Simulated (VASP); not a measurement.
The system is RuWO4.

```
O Ru W
1.0
     0.00000   -4.69279    3.05031
    -4.69279    0.00000    3.05031
    -4.69279   -4.69279   -3.05031
O Ru W
12 3 3
Cartesian
  -3.2296 -3.2786 0.0049
  -3.2440 -3.2228 3.0216
  -7.9248 -7.9729 3.0479
  -1.3897 -1.4467 -0.0409
  -6.1188 -6.1167 0.0084
  -6.1003 -6.1089 3.0776
  -0.9102 -3.7892 1.5141
  -5.6208 -8.4505 1.5361
  -5.5855 -3.7526 1.5188
  -3.7602 -0.9174 1.5278
  -8.4913 -5.5960 1.5350
  -3.7629 -5.6367 1.5286
  -4.7000 -4.7134 0.0042
  -2.3309 -2.3168 1.5387
  -7.0319 -7.0341 1.5024
  -4.6742 -4.7166 3.0293
  -4.7031 -9.3716 0.0076
  -2.3508 -7.0346 1.5334
```

| Quantity | Value |
| --- | --- |
| Program | VASP 6.6.1 |
| Task | relaxation of cell and atoms |
| Functional | PBE |
| Potentials or basis | VASP PAW PBE potentials, release 64 (O, Ru_pv, W_sv) |
| Cutoff | 600 eV |
| k mesh | 3 × 3 × 2, shifted |
| Occupations | gaussian, width 0.1 eV |
| Spin | no spin polarisation |

At the start: pressure -0.6 GPa; volume 11.20 Å³/atom.

Q: How do energy, volume and symmetry change on relaxing?

A: Over 34 steps the energy falls by 94.3 meV/atom and the volume is 11.18 Å³/atom (-0.1 %); space group Cm (No. 8, to 0.1 Å) before and after.

Step by step:
```
step  energy change (eV)  largest force (eV/Å)  pressure (GPa)  volume (Å³)
   1              0.0000                2.0686           -0.62       201.52
   2             -0.9614                1.4889            2.50       200.24
   3             -0.9634                1.3756            2.24       200.29
   4             -1.3604                0.7096           -2.84       204.22
   5             -1.3618                0.8130           -3.08       204.44
   6             -1.5254                0.6899            2.35       200.08
   7             -1.5343                0.5923            1.31       200.86
   8             -1.6126                0.5756           -1.37       201.85
   9             -1.6148                0.4479           -1.02       201.71
  10             -1.6476                0.2171            0.74       200.07
  11             -1.6477                0.2034            0.65       200.16
  12             -1.6581                0.1355           -0.47       200.91
  13             -1.6581                0.1349           -0.48       200.91
  14             -1.6636                0.1183            0.37       200.41
  15             -1.6636                0.1094            0.34       200.43
  16             -1.6679                0.1295           -0.06       200.77
  17             -1.6682                0.1511           -0.22       200.90
  18             -1.6720                0.1414            0.06       200.83
  19             -1.6726                0.1700            0.24       200.78
  20             -1.6765                0.1220           -0.04       201.10
  21             -1.6781                0.1448           -0.31       201.43
  22             -1.6817                0.1216           -0.15       201.38
  23             -1.6844                0.1767            0.15       201.31
  24             -1.6882                0.1091           -0.05       201.44
  25             -1.6896                0.1369           -0.24       201.57
  26             -1.6925                0.0874            0.08       201.31
  27             -1.6932                0.0896            0.35       201.11
  28             -1.6948                0.0937           -0.22       201.46
  29             -1.6948                0.0856           -0.17       201.43
  30             -1.6958                0.0530            0.03       201.30
  31             -1.6959                0.0742            0.10       201.25
  32             -1.6965                0.0427           -0.05       201.36
  33             -1.6965                0.0516           -0.09       201.38
  34             -1.6967                0.0278            0.07       201.27
```

Final structure:
```
O Ru W
1.0
     0.02665   -4.82008    2.88632
    -4.81977    0.02691    2.88596
    -4.79346   -4.79443   -2.89051
O Ru W
12 3 3
Direct
  0.23291 0.23101 0.48863
  0.56176 0.55982 0.14917
  0.91276 0.91095 0.78448
  0.08458 0.08266 0.19073
  0.42772 0.42570 0.87896
  0.77629 0.77434 0.51698
  0.63839 0.01902 0.16008
  0.94556 0.36839 0.84206
  0.30064 0.72074 0.49677
  0.02083 0.63647 0.16010
  0.37019 0.94366 0.84209
  0.72260 0.29873 0.49676
  0.33320 0.33115 0.68093
  0.31975 0.31786 0.17822
  0.66460 0.66259 0.83281
  0.66080 0.65888 0.33290
  0.01254 0.01056 0.97476
  0.02048 0.01864 0.48086
```

Caveat: the k points lie up to 0.48 Å⁻¹ apart in the final cell.

The PBE cell relaxation behind this (18 atoms in its input) took 68 min on one MPI rank of Intel Xeon 6975P-C (Granite Rapids). Command: `mpirun -np 1 vasp_std > vasp.out`. The host was shared with other jobs.
